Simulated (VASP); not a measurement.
Input of a VASP 6.6.1 run:

INCAR

```
SYSTEM = HgTe
PREC = Accurate
ENCUT = 520
EDIFF = 1E-7
ISMEAR = -1
SIGMA = 0.05
LREAL = .FALSE.
LASPH = .TRUE.
NELM = 80
ALGO = Normal
ISIF = 2
LWAVE = .FALSE.
LCHARG = .FALSE.
GGA = PE
NBANDS = 16
```

The input KPOINTS:

```
Automatic mesh
0
G
  7 7 5
  0 0 0
```

POSCAR

```
HgTe
1.0
   -3.0456030000      3.0456030000      1.5594100000
    3.0456030000     -3.0456030000      1.5594100000
    3.0456030000      3.0456030000     -1.5594100000
Hg Te
1 1
Direct
    0.7586440000      0.2543250000      0.5043020000
   -0.0049470000     -0.0030370000     -0.0017520000
```

Potentials or basis: VASP PAW PBE potentials, release 64 (Hg, Te).

Command:

```console
$ cat potpaw_PBE.64/Hg/POTCAR potpaw_PBE.64/Te/POTCAR > POTCAR
$ mpirun -np 1 vasp_std > vasp.out
```

(1) What does it give for the largest force?

(2) Estimate the pressure.

(3) Estimate the band gap on the k mesh.

Answers

(1) 0.071 eV/Å.

(2) -0.1 GPa.

(3) zero (band 9 reaches 5.52 eV, above the bottom of band 10 at 2.61 eV).

Caveat: spin-orbit coupling is left out, which moves the levels of the heavy elements.

Run time: the PBE single point behind this (2 atoms in its input) took 1.7 min of wall time on one MPI rank of Intel Xeon Platinum 8259CL (Skylake/Cascade Lake). The host was shared with other jobs.
